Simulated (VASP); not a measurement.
# KSr3 (Fm-3m) in VASP: single point with LDA

Aim: the single point of KSr3 with LDA.

Program: VASP 6.6.1. These are calculated values, not measurements. Logs are shortened: lines on timing, memory, paths and dates and some standing lists are left out, and cuts for length are marked.

**1. The cell of the first run**

Symmetry: Fm-3m, No. 225, cubic system. The conventional cell has a = 9.791 Å, b = 9.791 Å, c = 9.791 Å, α = 90.00°, β = 90.00°, γ = 90.00°. K (site symmetry m-3m) has 14 Sr at 4.24 to 4.90 Å within 5.6 Å. Within 5.6 Å of Sr (site symmetry -43m) lie 4 K at 4.24 Å and 10 Sr at 4.24 to 4.90 Å. Sr (site symmetry m-3m) has 8 Sr at 4.24 Å and 6 K at 4.90 Å within 5.6 Å.

**2. Single point, LDA**

Contents of INCAR:

```
PREC = Accurate
ENCUT = 500
EDIFF = 1E-6
ISMEAR = 1
SIGMA = 0.01
LREAL = F
LASPH = T
NELM = 120
ALGO = Normal
ISIF = 2
LWAVE = F
LCHARG = F
GGA = CA
NBANDS = 28
GGA_COMPAT = F
```

Contents of KPOINTS:

```
regular mesh
0
Gamma
  2 2 2
```

Contents of POSCAR:

```
KSr3
1.0
    0.0000000000      4.8953300000      4.8953300000
    4.8953300000      0.0000000000      4.8953300000
    4.8953300000      4.8953300000      0.0000000000
K Sr
1 3
Direct
    0.0000000000      0.0000000000      0.0000000000
    0.2500000000      0.2500000000      0.2500000000
    0.7500000000      0.7500000000      0.7500000000
    0.5000000000      0.5000000000      0.5000000000
```

Potentials or basis: VASP PAW LDA potentials, release 64 (K_sv, Sr_sv).

On the command line:

```sh
cat potpaw_LDA.64/K_sv/POTCAR potpaw_LDA.64/Sr_sv/POTCAR > POTCAR
mpirun -np 1 vasp_std > vasp.out
```

OUTCAR:

```text
PREC = Accurate
   ENCUT = 500
   EDIFF = 1E-6
   ISMEAR = 1
   LREAL = F
   LASPH = T
   NELM = 120
   ISIF = 2
   GGA = CA

 ion  position               nearest neighbor table
   1  0.000  0.000  0.000-   3 4.24   3 4.24   3 4.24   2 4.24   2 4.24   2 4.24   3 4.24   2 4.24

   2  0.250  0.250  0.250-   1 4.24   1 4.24   1 4.24   4 4.24   4 4.24   4 4.24   4 4.24   1 4.24
                             3 4.90   3 4.90   3 4.90   3 4.90   3 4.90   3 4.90
   3  0.750  0.750  0.750-   4 4.24   4 4.24   4 4.24   1 4.24   1 4.24   1 4.24   4 4.24   1 4.24
                             2 4.90   2 4.90   2 4.90   2 4.90   2 4.90   2 4.90
   4  0.500  0.500  0.500-   2 4.24   2 4.24   2 4.24   3 4.24   3 4.24   3 4.24   3 4.24   2 4.24

  LATTYP: Found a face centered cubic cell.
 ALAT       =     9.7906600000

  Lattice vectors:

 A1 = (   0.0000000000,   4.8953300000,   4.8953300000)
 A2 = (   4.8953300000,   0.0000000000,   4.8953300000)
 A3 = (   4.8953300000,   4.8953300000,   0.0000000000)

Analysis of symmetry for initial positions (statically):
=====================================================================
 Subroutine PRICEL returns:
 Original cell was already a primitive cell.

 Routine SETGRP: Setting up the symmetry group for a
 face centered cubic supercell.

 Subroutine GETGRP returns: Found 48 space group operations
 (whereof 48 operations were pure point group operations)
 out of a pool of 48 trial point group operations.

The static configuration has the point symmetry O_h .

Analysis of symmetry for dynamics (positions and initial velocities):
=====================================================================
 Subroutine PRICEL returns:
 Original cell was already a primitive cell.

 Routine SETGRP: Setting up the symmetry group for a
 face centered cubic supercell.

 Subroutine GETGRP returns: Found 48 space group operations
 (whereof 48 operations were pure point group operations)
 out of a pool of 48 trial point group operations.

The dynamic configuration has the point symmetry O_h .

 Subroutine INISYM returns: Found 48 space group operations
 (whereof 48 operations are pure point group operations),
 and found     1 'primitive' translations

----------------------------------------------------------------------------------------

                                     Primitive cell

  volume of cell :     234.6259

  direct lattice vectors                    reciprocal lattice vectors
     0.000000000  4.895330000  4.895330000    -0.102138160  0.102138160  0.102138160
     4.895330000  0.000000000  4.895330000     0.102138160 -0.102138160  0.102138160
     4.895330000  4.895330000  0.000000000     0.102138160  0.102138160 -0.102138160

  length of vectors
     6.923042078  6.923042078  6.923042078     0.176908483  0.176908483  0.176908483

  position of ions in fractional coordinates (direct lattice)
     0.000000000  0.000000000  0.000000000
     0.250000000  0.250000000  0.250000000
     0.750000000  0.750000000  0.750000000
     0.500000000  0.500000000  0.500000000

  ion indices of the primitive-cell ions
   primitive index   ion index
                 1           1
                 2           2
                 3           3
                 4           4

----------------------------------------------------------------------------------------

 KPOINTS: regular mesh

Automatic generation of k-mesh.
 Grid dimensions read from file:
 generate k-points for:    2    2    2

 Generating k-lattice:

  Cartesian coordinates                     Fractional coordinates (reciprocal lattice)
    -0.051069080  0.051069080  0.051069080     0.500000000  0.000000000  0.000000000
     0.051069080 -0.051069080  0.051069080     0.000000000  0.500000000  0.000000000
     0.051069080  0.051069080 -0.051069080     0.000000000  0.000000000  0.500000000

  Length of vectors
     0.088454241  0.088454241  0.088454241

  Shift w.r.t. Gamma in fractional coordinates (k-lattice)
     0.000000000  0.000000000  0.000000000

 Subroutine IBZKPT returns following result:
 ===========================================

 Found      3 irreducible k-points:

 Following reciprocal coordinates:
            Coordinates               Weight
  0.000000  0.000000  0.000000      1.000000
  0.500000  0.000000  0.000000      4.000000
  0.500000  0.500000  0.000000      3.000000
   k-points           NKPTS =      3   k-points in BZ     NKDIM =      3   number of bands    NBANDS=     28
   number of dos      NEDOS =    301   number of ions     NIONS =      4
   total plane-waves  NPLWV = 125000
   dimension x,y,z NGX =    50 NGY =   50 NGZ =   50
   dimension x,y,z NGXF=   100 NGYF=  100 NGZF=  100
   ions per type =               1   3
   NGX,Y,Z   is equivalent  to a cutoff of  12.01, 12.01, 12.01 a.u.
   NGXF,Y,Z  is equivalent  to a cutoff of  24.01, 24.01, 24.01 a.u.
 SYSTEM =  unknown system
   PREC   = accura    normal or accurate (medium, high low for compatibility)
   ISTART =      0    job   : 0-new  1-cont  2-samecut
   ICHARG =      2    charge: 1-file 2-atom 10-const
   ISPIN  =      1    spin polarized calculation?
   LNONCOLLINEAR =      F non collinear calculations
   LSORBIT =      F    spin-orbit coupling
   LASPH  =      T    aspherical Exc in radial PAW
   ENCUT  =  500.0 eV  36.75 Ry    6.06 a.u.  12.62 12.62 12.62*2*pi/ulx,y,z
   NELM   =    120;   NELMIN=  2; NELMDL= -5     # of ELM steps
   EDIFF  = 0.1E-05   stopping-criterion for ELM
   LREAL  =      F    real-space projection
   EDIFFG = 0.1E-04   stopping-criterion for IOM
   NSW    =      0    number of steps for IOM
   IBRION =     -1    ionic relax: 0-MD 1-quasi-New 2-CG
   NFREE  =      0    steps in history (QN), initial steepest desc. (CG)
   ISIF   =      2    stress and relaxation
   ISYM   =      2    0-nonsym 1-usesym 2-fastsym
   POTIM  = 0.5000    time-step for ionic-motion
   TEBEG  =    0.0;   TEEND  =   0.0 temperature during run
   PSTRESS=    0.0 pullay stress
   NELECT =      39.0000    total number of electrons
   NUPDOWN=      -1.0000    fix difference up-down
   EMIN   =  10.00;   EMAX   =-10.00  energy-range for DOS
   EFERMI =   0.00;   METHOD = LEGACY
   ISMEAR =     1;   SIGMA  =   0.01  broadening in eV -4-tet -1-fermi 0-gaus
   EFERMI_NEDOS =   21; number of points for ismear=-14 and -15
   IALGO  =     38    algorithm
   IMIX   =      4    mixing-type and parameters
     AMIX     =   0.40;   BMIX     =  1.00
     AMIX_MAG =   1.60;   BMIX_MAG =  1.00
  volume/ion in A,a.u.               =      58.66       395.83
  Fermi-wavevector in a.u.,A,eV,Ry     =   0.900128  1.700996 11.023860  0.810231
  Thomas-Fermi vector in A             =   2.023048
   LORBIT       =      0    0 simple, 1 ext, 2 COOP (PROOUT), +10 PAW based schemes
   GGA     = CA    functional components
   LHFCALC =     F    Hartree Fock is set to
   AEXX    =    0.0000 exact exchange contribution
   IVDW    =     0    specifies the selected vdW correction
   LEPSILON=     F    determine dielectric tensor
   LRPA    =     F    only Hartree local field effects (RPA)
 non-spin polarized calculation
 Methfessel and Paxton  Order N= 1 SIGMA  =   0.01
  energy-cutoff  :      500.00
  volume of cell :      234.63
 maximum number of plane-waves:      5962
   NGX = 25   NGY = 25   NGZ = 25

 number of electron      39.0000001 magnetization

 Free energy of the ion-electron system (eV)
  ---------------------------------------------------
  ext. energy  EPLUGINS =         0.00000000
  ---------------------------------------------------
  free energy    TOTEN  =        -5.83282389 eV

  energy without entropy =       -5.83018871  energy(sigma->0) =       -5.83194550

 E-fermi :   1.2450     XC(G=0):  -7.1422

 val. band max:        1.2435136314   @ k =   0.5000   0.0000   0.0000
 cond. band min:       1.3049019099   @ k =   0.5000   0.5000   0.0000
 fundamental gap:      0.0613882785
 Fermi energy:         1.2450090821

 k-point     1 :       0.0000    0.0000    0.0000
  band No.  band energies     occupation
      1     -35.7891      2.00000
      2     -35.7869      2.00000
      3     -35.5846      2.00000
      4     -30.1247      2.00000
      5     -17.8662      2.00000
      6     -17.8662      2.00000
      7     -17.8662      2.00000
      8     -17.8558      2.00000
      9     -17.8558      2.00000
     10     -17.8558      2.00000
     11     -17.6605      2.00000
     12     -17.6605      2.00000
     13     -17.6605      2.00000
     14     -13.8669      2.00000
     15     -13.8669      2.00000
     16     -13.8669      2.00000
     17      -2.3845      2.00000
     18       1.1206      2.00000
     19       1.1206      2.00000
     20       1.3952     -0.00000
     21       1.3952     -0.00000
     22       1.3952     -0.00000
     23       1.5717      0.00000
     24       1.5717      0.00000
     25       1.5717      0.00000
     26       3.4780      0.00000
     27       3.5741      0.00000
     28       3.5742      0.00000

 k-point     2 :       0.5000    0.0000    0.0000
  band No.  band energies     occupation
      1     -35.7879      2.00000
      2     -35.7879      2.00000
      3     -35.5848      2.00000
      4     -30.1247      2.00000
      5     -17.8685      2.00000
      6     -17.8685      2.00000
      7     -17.8635      2.00000
      8     -17.8570      2.00000
      9     -17.8567      2.00000
     10     -17.8567      2.00000
     11     -17.6632      2.00000
     12     -17.6574      2.00000
     13     -17.6574      2.00000
     14     -13.8679      2.00000
     15     -13.8668      2.00000
     16     -13.8668      2.00000
     17      -1.1720      2.00000
     18      -0.8318      2.00000
     19       1.2435      1.25000
     20       1.2435      1.25000
     21       1.3796     -0.00000
     22       1.4035     -0.00000
     23       1.4035     -0.00000
     24       2.0789      0.00000
     25       2.0822      0.00000
     26       2.0822      0.00000
     27       2.6591      0.00000
     28       2.6591      0.00000

 k-point     3 :       0.5000    0.5000    0.0000
  band No.  band energies     occupation
      1     -35.7882      2.00000
      2     -35.7875      2.00000
      3     -35.5849      2.00000
      4     -30.1248      2.00000
      5     -17.8840      2.00000
      6     -17.8840      2.00000
      7     -17.8708      2.00000
      8     -17.8445      2.00000
      9     -17.8445      2.00000
     10     -17.8425      2.00000
     11     -17.6704      2.00000
     12     -17.6543      2.00000
     13     -17.6543      2.00000
     14     -13.8683      2.00000
     15     -13.8665      2.00000
     16     -13.8665      2.00000
     17      -0.7172      2.00000
     18      -0.5316      2.00000
     19       0.1259      2.00000
     20       0.3757      2.00000
     21       1.3049     -0.00000
     22       1.3049     -0.00000
     23       2.0979      0.00000
     24       2.2230      0.00000
     25       2.2230      0.00000
     26       2.7206      0.00000
     27       2.9722      0.00000
     28       2.9722      0.00000

------------------------ aborting loop because EDIFF is reached ----------------------------------------

  FORCE on cell =-STRESS in cart. coord.  units (eV):
  Direction    XX          YY          ZZ          XY          YZ          ZX
  --------------------------------------------------------------------------------------
  -------------------------------------------------------------------------------------
  Total       -3.0074584     -3.0074584     -3.0074584      0.0000000      0.0000000     -0.0000000
  in kB      -20.5368722    -20.5368722    -20.5368722      0.0000000      0.0000000     -0.0000000
  external PRESSURE =     -20.5368722 kB  Pullay stress =       0.0000000 kB

 VOLUME and BASIS-vectors are now :
 -----------------------------------------------------------------------------
  energy-cutoff  :      500.00
  volume of cell :      234.63
      direct lattice vectors                 reciprocal lattice vectors
     0.000000000  4.895330000  4.895330000    -0.102138160  0.102138160  0.102138160
     4.895330000  0.000000000  4.895330000     0.102138160 -0.102138160  0.102138160
     4.895330000  4.895330000  0.000000000     0.102138160  0.102138160 -0.102138160

 POSITION                                       TOTAL-FORCE (eV/Angst)
 -----------------------------------------------------------------------------------
      0.00000      0.00000      0.00000         0.000000      0.000000     -0.000000
      2.44767      2.44767      2.44767        -0.000000     -0.000000      0.000000
      7.34300      7.34300      7.34300        -0.000000      0.000000     -0.000000
      4.89533      4.89533      4.89533         0.000000      0.000000     -0.000000
 -----------------------------------------------------------------------------------
    total drift:                               -0.000000     -0.000000     -0.000000

  FREE ENERGIE OF THE ION-ELECTRON SYSTEM (eV)
  ---------------------------------------------------
  free  energy   TOTEN  =        -5.8328238899 eV

  energy  without entropy=       -5.8301887123  energy(sigma->0) =       -5.83194550
```

Wall time 23 s (1 thread of Intel Xeon 8481C, shared host); peak memory 0.26 GiB.

Results:

* Free energy: -5.8328 eV
* Pressure: -2.1 GPa
* Band gap on the k mesh: zero (an odd number of electrons rules out a gap without spin polarisation)

Caveat: the k points lie up to 0.56 Å⁻¹ apart, too coarse for converged energies and pressures of a metal.

The gap in the log of VASP goes by the Fermi energy; the results here count the filled bands.